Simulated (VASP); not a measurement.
Input of a VASP 6.6.1 run:

The input INCAR:

```
SYSTEM = ZrS2
PREC     = Accurate       ! precision mode
ENCUT    = 400            ! plane-wave cutoff, eV
EDIFF    = 1E-6           ! SCF threshold, eV
ISMEAR   = 0              ! smearing method
SIGMA    = 0.02           ! smearing width, eV
LREAL    = .False.        ! projectors in reciprocal space
LASPH    = .True.         ! aspherical terms in the spheres
NELM     = 120            ! most SCF steps
ALGO     = Normal         ! electronic algorithm
ISIF     = 2              ! what is computed and relaxed
LWAVE    = .False.        ! write WAVECAR
LCHARG   = .False.        ! write CHGCAR
LDIPOL   = .True.       
IDIPOL   = 3            
DIPOL    = 0.5 0.5 0.500
GGA      = PE             ! functional
IVDW     = 12             ! dispersion correction
NBANDS   = 19             ! bands
GGA_COMPAT= .False.      
NELMDL   = -8
```

Contents of KPOINTS:

```
Automatic mesh
0
Gamma
  9 9 1
  0 0 0
```

POSCAR

```
ZrS2
1.0
    3.7950000000      0.0000000000      0.0000000000
   -1.8975000000      3.2865664074      0.0000000000
    0.0000000000      0.0000000000     31.8416303012
S Zr
2 1
Direct
    0.6666666667      0.3333333333      0.4506149658
    0.3333333333      0.6666666667      0.5493850342
    0.0000000000      0.0000000000      0.5000000000
```

Potentials or basis: VASP PAW PBE potentials, release 64 (S, Zr_sv).

Command:

```console
$ cat potpaw_PBE.64/S/POTCAR potpaw_PBE.64/Zr_sv/POTCAR > POTCAR
$ mpirun -np 1 vasp_std > vasp.out
```

Estimate the band gap on the k mesh.

1.02 eV (least direct gap 1.60 eV).

Estimate the dispersion energy per atom.

-0.220 eV.

Predict the largest force.

1.670 eV/Å.

Forces on the atoms (eV/Å):
```
S    0.000  0.000  1.670
S    0.000  0.000 -1.670
Zr   0.000  0.000  0.000
```

Timing: the PBE+D3(BJ) single point behind this (3 atoms in its input) took 2.5 min of wall time on one MPI rank of Intel Xeon 8481C. The host was shared with other jobs, which can slow a run.
